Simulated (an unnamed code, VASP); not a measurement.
# One calculation of SiO2, two programs

File POSCAR:

```
SiO2
1.0
    4.1865000000      0.0000000000      0.0000000000
    0.0000000000      4.1865000000      0.0000000000
    0.0000000000      0.0000000000      2.6684000000
Si O
2 4
Direct
    0.0000000000      0.0000000000      0.0000000000
    0.5000000000      0.5000000000      0.5000000000
    0.3059000000      0.3059000000      0.0000000000
    0.1941000000      0.8059000000      0.5000000000
    0.6941000000      0.6941000000      0.0000000000
    0.8059000000      0.1941000000      0.5000000000
```

File INCAR.step1:

```
SYSTEM = SiO2
  PREC = Accurate
  ENCUT = 600
  ISMEAR = 0
  SIGMA = 0.02
  LREAL = .False.
  LASPH = .True.
  NELM = 60
  GGA = PE
  ALGO = Normal
  EDIFF = 1E-4
  LWAVE = .True.
  LCHARG = .False.
```

Contents of INCAR.step2:

```
SYSTEM = SiO2
  PREC = Accurate
  ENCUT = 600
  EDIFF = 1E-6
  ISMEAR = 0
  SIGMA = 0.02
  LREAL = .False.
  LASPH = .True.
  NELM = 60
  ALGO = Normal
  ISIF = 3
  LWAVE = .False.
  LCHARG = .False.
  METAGGA = R2SCAN
  LMIXTAU = .True.
  IBRION = 2
  NSW = 100
  EDIFFG = -0.002
  ISTART = 1
```

KPOINTS

```
regular mesh
0
Gamma
  6 6 8
  0 0 0
```

Input for the unnamed code:

```yaml
crystal:
  lattice:
    - [4.1865, 0.0, 0.0]
    - [0.0, 4.1865, 0.0]
    - [0.0, 0.0, 2.6684]
  atoms:
    - { symbol: Si, position: [0.0, 0.0, 0.0] }
    - { symbol: Si, position: [0.5, 0.5, 0.5] }
    - { symbol: O, position: [0.3059, 0.3059, 0.0] }
    - { symbol: O, position: [0.1941, 0.8059, 0.5] }
    - { symbol: O, position: [0.6941, 0.6941, 0.0] }
    - { symbol: O, position: [0.8059, 0.1941, 0.5] }
basis:
  ecutwfc: 500
kpoints:
  mp_grid: { grid: [6, 6, 8] }
hamiltonian:
  xc: r2scan
  pseudopotentials: { kind: paw, paw: { folder: soft_1 } }
scf:
  occupations: { method: gaussian, width: 0.02 }
output:
  forces: true
  stress: true
  eigenvalues: true
  write_density: true
  write_potential: true
  elf: true
  volumetric_format: npy
relax:
  adjacent_minimum: "off"
  f_tol: 0.002
  max_steps: 80
  cell: { stress_tol: 0.02 }
```

Alike in both runs: task relaxation of cell and atoms; functional r2SCAN; k mesh 6 × 6 × 8; occupations gaussian, width 0.02 eV; no spin polarisation.

|  | VASP | unnamed code |
| --- | --- | --- |
| version | VASP 6.6.1 | unnamed code |
| potentials or method | VASP PAW PBE potentials, release 64 (Si, O) | scalar-relativistic, plane waves, PAW |
| plane-wave cutoff (eV) | 600 | 500 |
| valence electrons in the cell | 32 | 32 |

The unnamed code gave:

| Quantity | Value |
| --- | --- |
| gap on the k mesh at the Fermi level, each at its own relaxed structure (eV) | 6.53 |
| relaxed volume (Å³/atom) | 7.79 |
| relaxed length of the cell vector where the two differ most in proportion (Å) | 2.668 |

Problem. Which values does VASP return?

Solution. gap on the k mesh at the Fermi level, each at its own relaxed structure (eV): 6.51; relaxed volume (Å³/atom): 7.79; relaxed length of the cell vector where the two differ most in proportion (Å): 2.672.

VASP's potentials were made for PBE, not for r2SCAN.

Run times:

- unnamed code: 12 s of wall time on 4 threads of an Intel Xeon Platinum 8259CL (Skylake/Cascade Lake), started by `dft run input.yaml --threads 4 --pin off --max-ram 12288MiB --backend cpu --events-out ev --progress --plain --runs-dir out`.

Each time is that of a single run on a shared host, so it is rough. The unnamed code's time covers its whole relaxation, of 6 steps. The unnamed code was a development build. These times show the scale of the cost.
